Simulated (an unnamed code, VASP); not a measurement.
SnO: VASP beside the unnamed code

```xyz
2
Lattice="4.7801 0.0000 0.0000 0.0000 4.7801 0.0000 0.0000 0.0000 4.7801" Properties=species:S:1:pos:R:3 pbc="T T T"
Sn    0.0000    0.0000    0.0000
O     2.3900    2.3900    2.3900
```

Alike in both runs: task relaxation of cell and atoms; functional PBE; dispersion D3(BJ); k mesh 4 × 4 × 4; occupations gaussian, width 0.1 eV; no spin polarisation.

```csv
,VASP,unnamed code
version,VASP 6.6.1,unnamed code
potentials or method,"VASP PAW PBE potentials, release 64 (Sn_d, O), cutoff 600 eV","scalar-relativistic, plane waves, PAW"
valence electrons in the cell,20,20
```

The unnamed code gave:

```
gap on the k mesh at the Fermi level, each at its own relaxed structure (eV) : 0.49
relaxed volume (Å³/atom)                                                     : 14.99
relaxed cell length with the largest relative difference (Å)                 : 3.107
```

Question: Estimate VASP's values.

Answer: gap on the k mesh at the Fermi level, each at its own relaxed structure (eV): 0.49; relaxed volume (Å³/atom): 15.01; relaxed cell length with the largest relative difference (Å): 3.108.

The unnamed code's warnings: dispersion switch in reach.

Noted on VASP's run: the volume moved by over 15 %.

Cost of the runs:

- unnamed code: 16 s of wall time on 2 threads of an AMD EPYC (Zen 3), started by `dft run input.yaml --threads 2 --pin off --max-ram 5120MiB --backend cpu --events-out ev --progress --plain --runs-dir out`.

Each run was timed once on a shared host, so it is rough. The unnamed code's time covers its whole relaxation, of 13 steps. The unnamed code was a development build. These times show the scale of the cost.
